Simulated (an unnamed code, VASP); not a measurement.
# TiN: VASP beside the unnamed code

```xyz
2
Lattice="0.0000 2.0860 2.0860 2.0860 0.0000 2.0860 2.0860 2.0860 0.0000" Properties=species:S:1:pos:R:3 pbc="T T T"
Ti    0.0000    0.0000    0.0000
N     2.0860    2.0860    2.0860
```

Alike in both runs: functional LDA; k mesh 14 × 14 × 14; occupations gaussian, width 0.1 eV; no spin polarisation.

The unnamed code relaxed the structure, and its values are those at the end. VASP's run is a single point on that final structure, the one shown.

|  | VASP | unnamed code |
| --- | --- | --- |
| version | VASP 6.6.1 | unnamed code |
| potentials or method | VASP PAW LDA potentials, release 64 (Ti_sv, N), cutoff 520 eV | scalar-relativistic, plane waves, PAW |
| valence electrons in the cell | 17 | 17 |

The unnamed code gave:

| Item | Value |
| --- | --- |
| gap on the k mesh at the Fermi level (eV) | none |
| pressure (GPa) | 0.0 |

Q: What did VASP give for the same quantities?

A: gap on the k mesh at the Fermi level (eV): none; pressure (GPa): 1.0.

LDA's correlation is that of Perdew and Zunger in VASP and of Perdew and Wang (1992) in the unnamed code. A gap of «none» marks a metal or a gap that the smearing closes.

Run times:

|  | VASP | unnamed code |
| --- | --- | --- |
| wall time | not given | 2.8 s |
| run on | 1 core | 3 threads |
| processor | Intel Xeon Platinum 8488C (Sapphire Rapids) | Intel Xeon at 2.3 GHz |
| launch command | `mpirun -np 1 vasp_std > vasp.out` | `dft run input.yaml --threads 3 --pin off --max-ram 6144MiB --backend cpu --events-out ev --progress --plain --runs-dir out` |

Each run was timed once on a host shared with other jobs, which can slow it. The unnamed code's time covers its whole relaxation, of 4 steps. The unnamed code was a development build.
